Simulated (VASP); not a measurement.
Li16H (a cell with a defect), 17 atoms in the cell. The cell holds a defect, 17 atoms: a = 6.980 Å, b = 6.980 Å, c = 6.980 Å, α = 90.00°, β = 90.00°, γ = 90.00°. 

- Program: VASP 6.6.1
- Task: single point
- Functional: PBE
- Dispersion: D3(BJ)
- Potentials or basis: VASP PAW PBE potentials, release 64 (Li_sv, H)
- Cutoff: 520 eV
- k mesh: 4 × 4 × 4
- Occupations: gaussian, width 0.1 eV
- Spin: no spin polarisation
- Dipole correction: no
- Further INCAR settings: LREAL = Auto; ALGO = Normal; EDIFF = 1e-06; NBANDS = 38

Potentials or basis: VASP PAW PBE potentials, release 64 (Li_sv, H).

The run is started by

```bash
$ cat potpaw_PBE.64/Li_sv/POTCAR potpaw_PBE.64/H/POTCAR > POTCAR
$ mpirun -np 1 vasp_std > vasp.out
```

Hardware: 1 thread of AMD EPYC 9R14 (Zen 4), with other jobs on the host.

Problem. Estimate the wall time of this run.

Solution. Wall time 7.3 min on 1 thread of AMD EPYC 9R14 (Zen 4), on a shared host, peak memory 0.5 GiB. Counts: scf iterations 13, k points 36.
